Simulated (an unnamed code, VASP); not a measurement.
ZnGeO2 in VASP and in the unnamed code

```xyz
4
Lattice="2.4305 1.4032 2.6150 -2.4305 1.4032 2.6150 0.0000 -2.8065 2.6150" Properties=species:S:1:pos:R:3 pbc="T T T"
Zn    0.0000    0.0000    0.0000
Ge    0.0000    0.0000    3.9225
O     0.0000    0.0000    6.0237
O     0.0000    0.0000    1.8213
```

Alike in both runs: functional PBE; k mesh 6 × 6 × 6; occupations gaussian, width 0.02 eV; no spin polarisation.

The unnamed code relaxed the structure, and its values are those at the end. VASP's run is a single point on that final structure, the one shown.

|  | VASP | unnamed code |
| --- | --- | --- |
| version | VASP 6.6.1 | unnamed code |
| potentials or method | VASP PAW PBE potentials, release 64 (Zn, Ge_d, O) | scalar-relativistic, plane waves, PAW |
| plane-wave cutoff (eV) | 520 | 420 |
| valence electrons in the cell | 38 | 38 |

The unnamed code gave:

```
gap on the k mesh at the Fermi level (eV) : 1.56
least direct gap on the mesh (eV)         : 2.07
pressure (GPa)                            : 0.0
rms of the force components (eV/Å)        : 0.002
```

**Question.** Estimate VASP's values.

**Answer.** gap on the k mesh at the Fermi level (eV): 1.55; least direct gap on the mesh (eV): 2.06; pressure (GPa): 0.7; rms of the force components (eV/Å): 0.060.

With one functional, cell and mesh, what is left measures potentials, basis and numerics.

How long it took:

|  | VASP | unnamed code |
| --- | --- | --- |
| wall time | not given | 16 s |
| run on | 1 core | 1 thread |
| processor | Intel Xeon 6975P-C (Granite Rapids) | AMD EPYC (Zen 3) |
| launch command | `mpirun -np 1 vasp_std > vasp.out` | `dft run input.yaml --threads 1 --pin off --max-ram 2560MiB --backend cpu --events-out ev --progress --plain --runs-dir out` |

Each run was timed once on a shared host, so it is rough. The unnamed code's time covers its whole relaxation, of 5 steps. The unnamed code was a development build. These times show the scale of the cost.
